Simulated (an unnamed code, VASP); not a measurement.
ScGa2AsP2: VASP beside the unnamed code

```
Sc Ga P As
1.0
     4.95073    0.00000    0.00000
     0.00000    4.95073    0.00000
     0.00000    0.00000    5.15007
Sc Ga P As
1 2 2 1
Direct
  0.00000 0.00000 0.50000
  0.00000 0.50000 0.00000
  0.50000 0.00000 0.00000
  0.50000 0.50000 0.28601
  0.50000 0.50000 0.71399
  0.00000 0.00000 0.00000
```

Change from the starting cell: species swapped into the PrSi2Mo2C type (P4/mmm, No. 123).

Alike in both runs: functional PBE; k mesh 8 × 8 × 8; occupations gaussian, width 0.1 eV; no spin polarisation.

The unnamed code relaxed the structure, and its values are those at the end. VASP's run is a single point on that final structure, the one shown.

|  | VASP | unnamed code |
| --- | --- | --- |
| version | VASP 6.6.1 | unnamed code |
| potentials or method | VASP PAW PBE potentials, release 64 (Sc_sv, Ga_d, P, As) | scalar-relativistic, plane waves, PAW |
| plane-wave cutoff (eV) | 520 | 420 |
| valence electrons in the cell | 52 | 62 |

|  | VASP | unnamed code | unnamed code less VASP |
| --- | --- | --- | --- |
| gap on the k mesh at the Fermi level (eV) | none | none | - |
| pressure (GPa) | 0.1 | 0.0 | -0.13 |
| rms of the force components (eV/Å) | 0.013 | 0.002 | -0.0105 |

A gap of «none» marks a metal or a gap that the smearing closes. The functional is the same, so the differences come from potentials, cutoffs and numerics. VASP's potentials hold 52 valence electrons a cell and the unnamed code's 62, so a difference there can come from the potentials and not from the codes.

How long it took:

- unnamed code: 174 s of wall time on 1 thread of an Intel Xeon at 2.5 GHz (Skylake/Cascade Lake), started by `dft run input.yaml --threads 1 --pin off --max-ram 2560MiB --backend cpu --events-out ev --progress --plain --runs-dir out`.

Each run was timed once on a host shared with other jobs, which can slow it. The unnamed code's time covers its whole relaxation, of 4 steps. The unnamed code was a development build. These times show the scale of the cost.
